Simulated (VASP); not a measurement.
A run of VASP 6.6.1:

The input INCAR:

```
ALGO = Normal
EDIFF = 1E-6
ENCUT = 520
GGA = PE
ISIF = 2
ISMEAR = -1
LASPH = T
LCHARG = F
LREAL = Auto
LWAVE = F
NBANDS = 56
NELM = 100
PREC = Accurate
SIGMA = 0.05
```

The input KPOINTS:

```
k-points
0
Gamma
  1 1 1
```

The input POSCAR:

```
Be5Se2S3
1.0
    2.5644110000      2.5644110000      0.0000000000
   -2.5644110000      2.5644110000      0.0000000000
    0.0000000000      0.0000000000     24.1172790000
Be S Se
10 6 4
Direct
    0.0117140000      0.0014350000      0.0022210000
    0.9956440000      0.9687740000      0.1889690000
    0.9417320000      0.9976490000      0.3791140000
    0.9739260000      0.0107410000      0.5783580000
    0.9982710000      0.0013130000      0.7831660000
    0.5083380000      0.5198420000      0.0967870000
    0.4881290000      0.4695720000      0.2910500000
    0.5128720000      0.4905970000      0.4828380000
    0.5050920000      0.4958710000      0.6837680000
    0.4812320000      0.5174120000      0.8975860000
    0.4968140000      0.9881160000      0.0438970000
    0.4665170000      0.9960250000      0.2397250000
    0.5092550000      0.0140810000      0.4325690000
    0.9697880000      0.5128100000      0.1465360000
    0.9805680000      0.4995340000      0.3374360000
    0.9725710000      0.4515330000      0.5314400000
    0.4959040000      0.0300130000      0.6259950000
    0.5163880000      0.9861890000      0.8395840000
    0.0104850000      0.4919140000      0.7314120000
    0.9814870000      0.4736300000      0.9422870000
```

Potentials or basis: VASP PAW PBE potentials, release 64 (Be, S, Se).

The run is started by

```console
$ cat potpaw_PBE.64/Be/POTCAR potpaw_PBE.64/S/POTCAR potpaw_PBE.64/Se/POTCAR > POTCAR
$ mpirun -np 1 vasp_gam > vasp.out
```

Hardware: 1 thread of Intel Xeon 8259CL, with other jobs on the host.

Task: How long does it take, and how much memory?

Result: Wall time 79 s on 1 thread of Intel Xeon 8259CL, with other jobs on the host, peak memory 0.3 GiB. Counts: scf iterations 17, k points 1.
